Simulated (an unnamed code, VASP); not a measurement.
# Two plane-wave programs on Al2O3

```
Al O
1.0
     1.48976    0.86011    5.72956
    -1.48976    0.86011    5.72956
     0.00000   -1.72023    5.72956
Al O
2 3
Direct
  0.81503 0.81503 0.81503
  0.30677 0.30677 0.30677
  0.97183 0.97183 0.97183
  0.41788 0.41788 0.41788
  0.19348 0.19348 0.19348
```

Alike in both runs: task single point; functional PBE; k mesh 9 × 9 × 9; occupations gaussian, width 0.05 eV; no spin polarisation.

|  | VASP | unnamed code |
| --- | --- | --- |
| version | VASP 6.6.1 | unnamed code |
| potentials or method | VASP PAW PBE potentials, release 64 (Al, O), cutoff 600 eV | scalar-relativistic, plane waves, PAW |
| valence electrons in the cell | 24 | 24 |

|  | VASP | unnamed code | unnamed code less VASP |
| --- | --- | --- | --- |
| gap on the k mesh at the Fermi level (eV) | 4.47 | 4.47 | +0.001 |
| least direct gap on the mesh (eV) | 4.47 | 4.47 | +0.001 |
| pressure (GPa) | 13.7 | 14.0 | +0.24 |
| traceless stress, the component that is largest in VASP (GPa) | -5.98 | -5.94 | +0.041 |
| rms of the force components (eV/Å) | 0.982 | 0.982 | +0.0003 |

Atom by atom the forces differ by 0.002 eV/Å (rms over components).

How long it took:

- unnamed code: 13 s of wall time on 1 thread of an Intel Xeon Platinum 8259CL (Skylake/Cascade Lake), started by `dft run input.yaml --threads 1 --pin off --max-ram 2048MiB --backend cpu --events-out ev --progress --plain --runs-dir out`.

Each time is that of a single run on a host shared with other jobs, which can slow it. A run may also have computed things that aren't shown. The unnamed code was a development build. These times show the scale of the cost.
